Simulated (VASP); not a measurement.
The system is CaF3.

```
CELL_PARAMETERS angstrom
-1.93854 1.93854 3.15305
1.93854 -1.93854 3.15305
1.93854 1.93854 -3.15305
ATOMIC_POSITIONS crystal
Ca 0.00000 0.00000 0.00000
F 0.75000 0.25000 0.50000
F 0.25000 0.75000 0.50000
F 0.50000 0.50000 0.00000
```

| Item | Value |
| --- | --- |
| Program | VASP 6.6.1 |
| Task | relaxation of cell and atoms |
| Functional | PBEsol |
| Potentials or basis | VASP PAW PBE potentials, release 64 (Ca_sv, F) |
| Cutoff | 600 eV |
| k mesh | 16 × 16 × 16 |
| Occupations | gaussian, width 0.1 eV |
| Spin | collinear spin |
| Starting moments | [0.0, 0.25, 0.25, 0.61] μB |

At the start: pressure -4.8 GPa; volume 11.85 Å³/atom.

Problem. Where does the relaxation end?

Solution. Over 9 steps the energy falls by 11.9 meV/atom and the volume is 11.11 Å³/atom (-6.3 %); space group I4/mmm (No. 139, to 0.1 Å) before and after; moment 1.00 μB per cell.

Step by step:
```tsv
step	energy change (eV)	largest force (eV/Å)	pressure (GPa)	volume (Å³)
1	0.0000	0.0000	-4.80	47.40
2	-0.0455	0.0000	-1.14	45.00
3	-0.0475	0.0000	0.05	44.38
4	-0.0475	0.0000	-0.05	44.44
5	-0.0476	0.0000	-0.06	44.44
6	-0.0477	0.0000	-0.05	44.43
7	-0.0477	0.0000	-0.05	44.41
8	-0.0477	0.0000	-0.05	44.42
9	-0.0477	0.0000	-0.05	44.42
```

Final structure:
```xyz
4
Lattice="-1.8927 1.8927 3.1000 1.8927 -1.8927 3.1000 1.8927 1.8927 -3.1000" Properties=species:S:1:pos:R:3 pbc="T T T"
Ca    0.0000    0.0000    0.0000
F     0.0000    1.8927    1.5500
F     1.8927    0.0000    1.5500
F     0.0000    0.0000    3.1000
```

Caveat: the PAW data sets were made with another functional, which shifts forces and pressure a little.

Run time: the PBEsol cell relaxation behind this (4 atoms in its input) took 8.2 min on 4 MPI ranks of Intel Xeon 6975P-C (Granite Rapids). Launch command: `mpirun -np 4 vasp_std > vasp.out`. The host was shared, so the time is rough.
